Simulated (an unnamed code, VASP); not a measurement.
One calculation of SiNi, two programs

```
Si Ni
1.0
     4.46481    0.00000    0.00000
     0.00000    4.46481    0.00000
     0.00000    0.00000    4.46481
Si Ni
4 4
Cartesian
  3.8506 3.8506 3.8506
  2.8466 0.6142 1.6182
  1.6182 2.8466 0.6142
  0.6142 1.6182 2.8466
  0.6606 0.6606 0.6606
  1.5718 3.8042 2.8930
  2.8930 1.5718 3.8042
  3.8042 2.8930 1.5718
```

Change from the starting cell: mode 21 (334.1 1/cm) frozen in, largest displacement -0.120 Å.

Alike in both runs: task single point; functional r2SCAN; k mesh 10 × 10 × 10; occupations gaussian, width 0.15 eV; no spin polarisation.

```csv
,VASP,unnamed code
version,VASP 6.6.1,unnamed code
potentials or method,"VASP PAW PBE potentials, release 64 (Si, Ni)","scalar-relativistic, plane waves, PAW"
plane-wave cutoff (eV),520,500
valence electrons in the cell,56,88
```

The unnamed code gave:

| Item | Value |
| --- | --- |
| gap on the k mesh at the Fermi level (eV) | none |
| pressure (GPa) | 1.5 |
| rms of the force components (eV/Å) | 0.608 |

Problem. Which values does VASP return?

Solution. gap on the k mesh at the Fermi level (eV): none; pressure (GPa): 1.6; rms of the force components (eV/Å): 0.611.

VASP's potentials were made for PBE, not for r2SCAN. Atom by atom the forces differ by 0.004 eV/Å (rms over components). A gap of «none» marks a metal or a gap that the smearing closes. VASP's potentials hold 56 valence electrons a cell and the unnamed code's 88, so a difference there can come from the potentials and not from the codes.

Run times:

- unnamed code: 18 s of wall time on 2 threads of an AMD EPYC 9R45 (Zen 5), started by `dft run input.yaml --threads 2 --pin off --max-ram 5120MiB --backend cpu --events-out ev --progress --plain --runs-dir out`.

Each run was timed once on a shared host, so it is rough. A run may also have computed things that aren't shown. The unnamed code was a development build.
